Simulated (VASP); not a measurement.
**InAs: single point with r2SCAN**

The system is InAs.

```
In As
1.0
     0.00000    2.84143    2.84143
     2.84143    0.00000    2.84143
     2.84143    2.84143    0.00000
In As
1 1
Cartesian
  0.0000 0.0000 0.0000
  2.8414 2.8414 2.8414
```

- Program: VASP 6.6.1
- Task: single point
- Functional: r2SCAN
- Potentials or basis: VASP PAW PBE potentials, release 64 (In_d, As)
- Cutoff: 550 eV
- k mesh: 8 × 8 × 8
- Occupations: fermi-dirac, width 0.02 eV
- Spin: no spin polarisation

```json
{
  "Pressure": "0.1 GPa",
  "Band gap on the k mesh": "zero (bands 9 and 10 overlap by 2.79 eV)"
}
```

Levels at points of the mesh, in eV from the Fermi level:
```tsv
k point	band 7	band 8	band 9	band 10	band 11	band 12
(0.00, 0.00, 0.00)	-0.33	-0.33	-0.33	-0.01	7.59	7.59
(0.50, 0.00, 0.00)	-6.94	0.10	0.10	2.56	3.50	3.50
(0.50, 0.50, 0.00)	-5.14	-2.83	-2.52	-2.52	4.15	10.12
```

Run time: 67 s on 1 thread of Intel(R) Xeon(R) Platinum 8259CL CPU @ 2.50GHz (Skylake/Cascade Lake) (shared host), peak memory 0.19 GiB.

Caveat: the structure was generated, so it needn't be the stable form of InAs; the PAW data sets were made with another functional, which shifts forces and pressure a little; spin-orbit coupling is left out, which moves the levels of the heavy elements.
